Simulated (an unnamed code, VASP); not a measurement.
**One calculation of K, two programs**

```
K
1.0
    -4.14735    4.13641    2.26267
     4.13641   -4.14735    2.26267
     4.17186    4.17186   -2.28271
K
2
Direct
  0.99981 0.00019 0.00000
  0.75019 0.24981 0.50000
```

Alike in both runs: task single point; functional r2SCAN; k mesh 9 × 9 × 6; occupations fermi-dirac, width 0.1 eV; no spin polarisation.

|  | VASP | unnamed code |
| --- | --- | --- |
| version | VASP 6.6.1 | unnamed code |
| potentials or method | VASP PAW PBE potentials, release 64 (K_sv), cutoff 520 eV | plane waves (500 eV) with PAW, scalar-relativistic |
| valence electrons in the cell | 18 | 18 |

|  | VASP | unnamed code | unnamed code less VASP |
| --- | --- | --- | --- |
| pressure (GPa) | 0.0 | 0.0 | +0.02 |

VASP's potentials were made for PBE, not for r2SCAN.

Time and hardware:

|  | VASP | unnamed code |
| --- | --- | --- |
| wall time | not given | 61 s |
| run on | 1 core | 1 thread |
| processor | Intel Xeon 8259CL | Intel Xeon Platinum 8259CL (Skylake/Cascade Lake) |
| launch command | `mpirun -np 1 vasp_std > vasp.out` | `dft run input.yaml --threads 1 --pin off --max-ram 3584MiB --backend cpu --events-out ev --progress --plain --runs-dir out` |

Each run was timed once on a host shared with other jobs, which can slow it. A time includes anything else that the run computed. The unnamed code was a development build.
